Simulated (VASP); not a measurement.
# Se (P3_121) in VASP: a series of runs

Se is run at these levels: r2SCAN, PBE; tasks: single point.

All numbers are computed with VASP 6.6.1; they aren't measurements. Logs are shortened: lines on timing, memory, paths and dates and some standing lists are left out, and cuts for length are marked.

## 1. The cell of the first run

Symmetry: P3_121, No. 152, trigonal system. Conventional cell: a = 4.293 Å, b = 4.293 Å, c = 5.041 Å, α = 90.00°, β = 90.00°, γ = 120.00°. Within 3.2 Å of Se (site symmetry 2) lie 2 Se at 2.39 Å.

## 2. Single point, r2SCAN

Input file POSCAR:

```
Se
1.0
    4.2926573545      0.0000000000      0.0000000000
   -2.1463286772      3.7175503187      0.0000000000
    0.0000000000      0.0000000000      5.0408504812
Se
3
Direct
    0.2284670355      0.0000000000      0.3333333333
    0.0000000000      0.2284670355      0.6666666667
    0.7715329645      0.7715329645      0.0000000000
```

Input file INCAR.step1:

```
  PREC = Accurate
  ENCUT = 550
  ISMEAR = -5
  SIGMA = 0.1
  LREAL = False
  LASPH = True
  NELM = 120
  NBANDS = 16
  GGA = PE
  ALGO = Normal
  EDIFF = 1E-5
  LWAVE = True
  LCHARG = False
  GGA_COMPAT = False
```

Input file INCAR.step2:

```
  PREC = Accurate
  ENCUT = 550
  EDIFF = 1E-6
  ISMEAR = -5
  SIGMA = 0.1
  LREAL = False
  LASPH = True
  NELM = 120
  ALGO = Normal
  ISIF = 2
  LWAVE = False
  LCHARG = False
  METAGGA = R2SCAN
  LMIXTAU = True
  NBANDS = 16
  ISTART = 1
  GGA_COMPAT = False
```

Input file KPOINTS:

```
Automatic mesh
0
Gamma
  6 6 4
```

Potentials or basis: VASP PAW PBE potentials, release 64 (Se).

Launch:

```sh
> cat potpaw_PBE.64/Se/POTCAR > POTCAR
> cp INCAR.step1 INCAR
> mpirun -np 1 vasp_std > vasp.out
> cp INCAR.step2 INCAR
> mpirun -np 1 vasp_std > vasp.out
```

OUTCAR:

```text
PREC = Accurate
   ENCUT = 550
   EDIFF = 1E-6
   ISMEAR = -5
   LREAL = False
   LASPH = True
   NELM = 120
   ISIF = 2
   METAGGA = R2SCAN
   ISTART = 1

 ion  position               nearest neighbor table
   1  0.228  0.000  0.333-   3 2.39   2 2.39
   2  0.000  0.228  0.667-   3 2.39   1 2.39
   3  0.772  0.772  0.000-   2 2.39   1 2.39

  LATTYP: Found a hexagonal cell.
 ALAT       =     4.2926573545
 C/A-ratio  =     1.1742960281

  Lattice vectors:

 A1 = (   4.2926573545,   0.0000000000,   0.0000000000)
 A2 = (  -2.1463286772,   3.7175503187,   0.0000000000)
 A3 = (   0.0000000000,   0.0000000000,   5.0408504812)

Analysis of symmetry for initial positions (statically):
=====================================================================
 Subroutine PRICEL returns:
 Original cell was already a primitive cell.

 Routine SETGRP: Setting up the symmetry group for a
 hexagonal supercell.

 Subroutine GETGRP returns: Found  6 space group operations
 (whereof  2 operations were pure point group operations)
 out of a pool of 24 trial point group operations.

The static configuration has the point symmetry C_2 .
 The point group associated with its full space group is D_3 .

Analysis of symmetry for dynamics (positions and initial velocities):
=====================================================================
 Subroutine PRICEL returns:
 Original cell was already a primitive cell.

 Routine SETGRP: Setting up the symmetry group for a
 hexagonal supercell.

 Subroutine GETGRP returns: Found  6 space group operations
 (whereof  2 operations were pure point group operations)
 out of a pool of 24 trial point group operations.

The dynamic configuration has the point symmetry C_2 .
 The point group associated with its full space group is D_3 .

 Subroutine INISYM returns: Found  6 space group operations
 (whereof  2 operations are pure point group operations),
 and found     1 'primitive' translations

----------------------------------------------------------------------------------------

                                     Primitive cell

  volume of cell :      80.4427

  direct lattice vectors                    reciprocal lattice vectors
     4.292657355  0.000000000  0.000000000     0.232955933  0.134497171  0.000000000
    -2.146328677  3.717550319  0.000000000     0.000000000  0.268994342  0.000000000
     0.000000000  0.000000000  5.040850481     0.000000000  0.000000000  0.198379223

  length of vectors
     4.292657355  4.292657354  5.040850481     0.268994342  0.268994342  0.198379223

  position of ions in fractional coordinates (direct lattice)
     0.228467036  0.000000000  0.333333333
     0.000000000  0.228467036  0.666666667
     0.771532964  0.771532964  0.000000000

  ion indices of the primitive-cell ions
   primitive index   ion index
                 1           1
                 2           2
                 3           3

----------------------------------------------------------------------------------------

 KPOINTS: Automatic mesh

Automatic generation of k-mesh.
 Grid dimensions read from file:
 generate k-points for:    6    6    4

 Generating k-lattice:

  Cartesian coordinates                     Fractional coordinates (reciprocal lattice)
     0.038825989  0.022416195  0.000000000     0.166666667  0.000000000  0.000000000
     0.000000000  0.044832390  0.000000000     0.000000000  0.166666667  0.000000000
     0.000000000  0.000000000  0.049594806     0.000000000  0.000000000  0.250000000

  Length of vectors
     0.044832390  0.044832390  0.049594806

  Shift w.r.t. Gamma in fractional coordinates (k-lattice)
     0.000000000  0.000000000  0.000000000

 TETIRR: Found    182 inequivalent tetrahedra from      864

 Subroutine IBZKPT returns following result:
 ===========================================

 Found     24 irreducible k-points:

 Following reciprocal coordinates:
            Coordinates               Weight
  0.000000  0.000000  0.000000      1.000000
  0.166667  0.000000  0.000000      6.000000
  0.333333 -0.000000  0.000000      6.000000
  0.500000  0.000000  0.000000      3.000000
  0.166667  0.166667  0.000000      6.000000
  0.333333  0.166667  0.000000     12.000000
[... 16 lines left out ...]
  0.333333  0.166667  0.500000     12.000000
  0.333333  0.333333  0.500000      2.000000
   k-points           NKPTS =     24   k-points in BZ     NKDIM =     24   number of bands    NBANDS=     16
   number of dos      NEDOS =    301   number of ions     NIONS =      3
   total plane-waves  NPLWV =  51840
   dimension x,y,z NGX =    36 NGY =   36 NGZ =   40
   dimension x,y,z NGXF=    72 NGYF=   72 NGZF=   80
   ions per type =               3
   NGX,Y,Z   is equivalent  to a cutoff of  13.94, 13.94, 13.19 a.u.
   NGXF,Y,Z  is equivalent  to a cutoff of  27.88, 27.88, 26.38 a.u.
 SYSTEM =  unknown system
   PREC   = accura    normal or accurate (medium, high low for compatibility)
   ISTART =      1    job   : 0-new  1-cont  2-samecut
   ICHARG =      0    charge: 1-file 2-atom 10-const
   ISPIN  =      1    spin polarized calculation?
   LNONCOLLINEAR =      F non collinear calculations
   LSORBIT =      F    spin-orbit coupling
   LASPH  =      T    aspherical Exc in radial PAW
   ENCUT  =  550.0 eV  40.42 Ry    6.36 a.u.   8.21  8.21  9.64*2*pi/ulx,y,z
   NELM   =    120;   NELMIN=  2; NELMDL=  0     # of ELM steps
   EDIFF  = 0.1E-05   stopping-criterion for ELM
   LREAL  =      F    real-space projection
   EDIFFG = 0.1E-04   stopping-criterion for IOM
   NSW    =      0    number of steps for IOM
   IBRION =     -1    ionic relax: 0-MD 1-quasi-New 2-CG
   NFREE  =      0    steps in history (QN), initial steepest desc. (CG)
   ISIF   =      2    stress and relaxation
   ISYM   =      2    0-nonsym 1-usesym 2-fastsym
   POTIM  = 0.5000    time-step for ionic-motion
   TEBEG  =    0.0;   TEEND  =   0.0 temperature during run
   PSTRESS=    0.0 pullay stress
   NELECT =      18.0000    total number of electrons
   NUPDOWN=      -1.0000    fix difference up-down
   EMIN   =  10.00;   EMAX   =-10.00  energy-range for DOS
   EFERMI =   0.00;   METHOD = LEGACY
   ISMEAR =    -5;   SIGMA  =   0.10  broadening in eV -4-tet -1-fermi 0-gaus
   EFERMI_NEDOS =   21; number of points for ismear=-14 and -15
   IALGO  =     38    algorithm
   IMIX   =      4    mixing-type and parameters
     AMIX     =   0.40;   BMIX     =  1.00
     AMIX_MAG =   1.60;   BMIX_MAG =  1.00
  volume/ion in A,a.u.               =      26.81       180.95
  Fermi-wavevector in a.u.,A,eV,Ry     =   0.993886  1.878173 13.439970  0.987810
  Thomas-Fermi vector in A             =   2.125799
   LORBIT       =      0    0 simple, 1 ext, 2 COOP (PROOUT), +10 PAW based schemes
   METAGGA = R2SCAN    functional components
   LHFCALC =     F    Hartree Fock is set to
   AEXX    =    0.0000 exact exchange contribution
   IVDW    =     0    specifies the selected vdW correction
   LEPSILON=     F    determine dielectric tensor
   LRPA    =     F    only Hartree local field effects (RPA)
 non-spin polarized calculation
 Fermi weights with tetrahedron method with Bloechl corrections
  energy-cutoff  :      550.00
  volume of cell :       80.44
 maximum number of plane-waves:      2372
 NGX is ok and might be reduce to    36

 number of electron      18.0000000 magnetization

 Free energy of the ion-electron system (eV)
  ---------------------------------------------------
  ext. energy  EPLUGINS =         0.00000000
  ---------------------------------------------------
  free energy    TOTEN  =       -42.90612241 eV

  energy without entropy =      -42.90612241  energy(sigma->0) =      -42.90612241

 E-fermi :   2.5579     XC(G=0):  -9.3784

 val. band max:        2.5321191652   @ k =   0.5000   0.0000   0.5000
 cond. band min:       3.5962076437   @ k =   0.3333   0.3333   0.5000
 fundamental gap:      1.0640884786
 Fermi energy:         2.5578819735

 k-point     1 :       0.0000    0.0000    0.0000
  band No.  band energies     occupation
      1     -13.9105      2.00000
      2      -9.6400      2.00000
      3      -9.6400      2.00000
      4      -1.3342      2.00000
      5      -1.3342      2.00000
      6      -1.2533      2.00000
[... 8 lines left out ...]
     15       9.4575      0.00000
     16      11.4793      0.00000

 k-point     2 :       0.1667    0.0000    0.0000
  band No.  band energies     occupation
      1     -13.7880      2.00000
      2      -9.7382      2.00000
      3      -9.6215      2.00000
      4      -2.1300      2.00000
      5      -1.7052      2.00000
      6      -1.0936      2.00000
[... 8 lines left out ...]
     15      10.5539      0.00000
     16      11.4675      0.00000

 k-point     3 :       0.3333   -0.0000    0.0000
  band No.  band energies     occupation
      1     -13.5068      2.00000
      2     -10.0012      2.00000
      3      -9.5827      2.00000
      4      -2.7293      2.00000
      5      -2.1669      2.00000
      6      -1.1802      2.00000
[... 8 lines left out ...]
     15      11.8177      0.00000
     16      12.6586      0.00000

 k-point     4 :       0.5000    0.0000    0.0000
  band No.  band energies     occupation
      1     -13.3407      2.00000
      2     -10.1736      2.00000
      3      -9.5624      2.00000
      4      -2.8549      2.00000
      5      -2.3580      2.00000
      6      -1.0273      2.00000
[... 8 lines left out ...]
     15      13.1529      0.00000
     16      13.2296      0.00000
[... 324 lines left out ...]
 k-point    22 :       0.1667    0.1667    0.5000
  band No.  band energies     occupation
      1     -12.5042      2.00000
      2     -12.4315      2.00000
      3      -7.9530      2.00000
      4      -3.0712      2.00000
      5      -1.7928      2.00000
      6      -1.6960      2.00000
[... 8 lines left out ...]
     15      11.2481      0.00000
     16      11.6308      0.00000

 k-point    23 :       0.3333    0.1667    0.5000
  band No.  band energies     occupation
      1     -12.3477      2.00000
      2     -12.2311      2.00000
      3      -8.3954      2.00000
      4      -3.4642      2.00000
      5      -2.2987      2.00000
      6      -2.1630      2.00000
[... 8 lines left out ...]
     15      11.5771      0.00000
     16      12.4436      0.00000

 k-point    24 :       0.3333    0.3333    0.5000
  band No.  band energies     occupation
      1     -12.2278      2.00000
      2     -12.2278      2.00000
      3      -8.5171      2.00000
      4      -3.4332      2.00000
      5      -2.6104      2.00000
      6      -2.6104      2.00000
[... 8 lines left out ...]
     15      11.6607      0.00000
     16      11.6607      0.00000

------------------------ aborting loop because EDIFF is reached ----------------------------------------

  FORCE on cell =-STRESS in cart. coord.  units (eV):
  Direction    XX          YY          ZZ          XY          YZ          ZX
  --------------------------------------------------------------------------------------
  -------------------------------------------------------------------------------------
  Total        0.4432607      0.4432607      0.3369504      0.0000000      0.0000000      0.0000000
  in kB        8.8284195      8.8284195      6.7110375      0.0000000      0.0000000      0.0000000
  external PRESSURE =       8.1226255 kB  Pullay stress =       0.0000000 kB

 VOLUME and BASIS-vectors are now :
 -----------------------------------------------------------------------------
  energy-cutoff  :      550.00
  volume of cell :       80.44
      direct lattice vectors                 reciprocal lattice vectors
     4.292657355  0.000000000  0.000000000     0.232955933  0.134497171  0.000000000
    -2.146328677  3.717550319  0.000000000     0.000000000  0.268994342  0.000000000
     0.000000000  0.000000000  5.040850481     0.000000000  0.000000000  0.198379223

 POSITION                                       TOTAL-FORCE (eV/Angst)
 -----------------------------------------------------------------------------------
      0.98073      0.00000      1.68028        -0.040877      0.000000     -0.000000
     -0.49037      0.84934      3.36057         0.020438     -0.035400      0.000000
      1.65596      2.86821      0.00000         0.020438      0.035400      0.000000
 -----------------------------------------------------------------------------------
    total drift:                                0.000001      0.000001     -0.000000

  FREE ENERGIE OF THE ION-ELECTRON SYSTEM (eV)
  ---------------------------------------------------
  free  energy   TOTEN  =       -42.9061224064 eV

  energy  without entropy=      -42.9061224064  energy(sigma->0) =      -42.90612241
```

Wall time 2.3 min (1 thread of Intel Xeon 8481C, shared host); peak memory 0.23 GiB.

Results:

* Free energy: -42.9061 eV
* Pressure: 0.8 GPa
* Largest force: 0.041 eV/Å
* Band gap on the k mesh: 1.06 eV (least direct gap 1.23 eV)

Forces in eV/Å, atoms in the order of the input:
```
Se  -0.041  0.000  0.000
Se   0.020 -0.035  0.000
Se   0.020  0.035  0.000
```

Stress tensor (GPa, compression positive):
```
0.88 0.00 0.00
0.00 0.88 0.00
0.00 0.00 0.67
```

Caveat: the PAW data sets were made with another functional, which shifts forces and pressure a little. A k mesh can miss the band edges.

[end of part 1 of 2]
